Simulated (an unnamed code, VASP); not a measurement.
Two plane-wave programs on Si

The input POSCAR:

```
Si
1.0
    2.7154700000     -2.7154700000      0.0000000000
    2.7154700000      0.0000000000     -2.7154700000
    7.1629908076      7.1629908076      7.1629908076
Si
6
Direct
    0.6666666667      0.6666666667      0.4106633967
    1.0000000000      0.0000000000      0.1579319075
    0.3333333333      0.3333333333      0.6633948858
    0.6666666667      0.6666666667      0.6002120135
    1.0000000000      1.0000000000      0.3474805244
    0.3333333333      0.3333333333      0.0947490353
```

File INCAR.step1:

```
  PREC = Accurate
  ENCUT = 520
  ISMEAR = 0
  SIGMA = 0.05
  LREAL = F
  LASPH = T
  NELM = 100
  NBANDS = 21
  GGA = PE
  ALGO = Normal
  EDIFF = 1E-4
  LWAVE = T
  LCHARG = F
```

Contents of INCAR.step2:

```
  PREC = Accurate
  ENCUT = 520
  EDIFF = 1E-7
  ISMEAR = 0
  SIGMA = 0.05
  LREAL = F
  LASPH = T
  NELM = 100
  ALGO = Normal
  ISIF = 2
  LWAVE = F
  LCHARG = T
  METAGGA = R2SCAN
  LMIXTAU = T
  LELF = T
  LVHAR = T
  NBANDS = 21
  ISTART = 1
```

File KPOINTS:

```
regular mesh
0
Gamma
  8 8 3
```

Input for the unnamed code:

```yaml
crystal:
  lattice:
    - [2.71547, -2.71547, 0.0]
    - [2.71547, 0.0, -2.71547]
    - [7.1629908076, 7.1629908076, 7.1629908076]
  atoms:
    - { symbol: Si, position: [0.6666666667, 0.6666666667, 0.4106633967] }
    - { symbol: Si, position: [1.0, 0.0, 0.1579319075] }
    - { symbol: Si, position: [0.3333333333, 0.3333333333, 0.6633948858] }
    - { symbol: Si, position: [0.6666666667, 0.6666666667, 0.6002120135] }
    - { symbol: Si, position: [1.0, 1.0, 0.3474805244] }
    - { symbol: Si, position: [0.3333333333, 0.3333333333, 0.0947490353] }
basis:
  ecutwfc: 500
kpoints:
  mp_grid: { grid: [8, 8, 3] }
hamiltonian:
  xc: r2scan
scf:
  occupations: { method: gaussian, width: 0.05 }
output:
  forces: true
  stress: true
  eigenvalues: true
```

Alike in both runs: task single point; functional r2SCAN; k mesh 8 × 8 × 3; occupations gaussian, width 0.05 eV; no spin polarisation.

```csv
,VASP,unnamed code
version,VASP 6.6.1,unnamed code
potentials or method,"VASP PAW PBE potentials, release 64 (Si)","scalar-relativistic, plane waves, PAW"
plane-wave cutoff (eV),520,500
valence electrons in the cell,24,24
```

|  | VASP | unnamed code | unnamed code less VASP |
| --- | --- | --- | --- |
| gap on the k mesh at the Fermi level (eV) | none | none | - |
| pressure (GPa) | -0.5 | -0.4 | +0.14 |
| traceless stress, the component that is largest in VASP (GPa) | 0.23 | 0.23 | 0.000 |
| rms of the force components (eV/Å) | 0.379 | 0.374 | -0.0043 |

VASP's potentials were made for PBE, not for r2SCAN. Atom by atom the forces differ by 0.008 eV/Å (rms over components). A gap of «none» marks a metal or a gap that the smearing closes.

Time and hardware:

|  | unnamed code | VASP |
| --- | --- | --- |
| wall time | 7.3 s | not given |
| run on | 2 threads | 1 core |
| processor | Arm Neoverse V1 | Intel Xeon 8259CL |
| launch command | `dft run input.yaml --threads 2 --pin off --max-ram 5120MiB --backend cpu --events-out ev --progress --plain --runs-dir out` | `mpirun -np 1 vasp_std > vasp.out` |

Each time is that of a single run on a host shared with other jobs, which can slow it. A run may also have computed things that aren't shown. The unnamed code was a development build. These times show the scale of the cost.
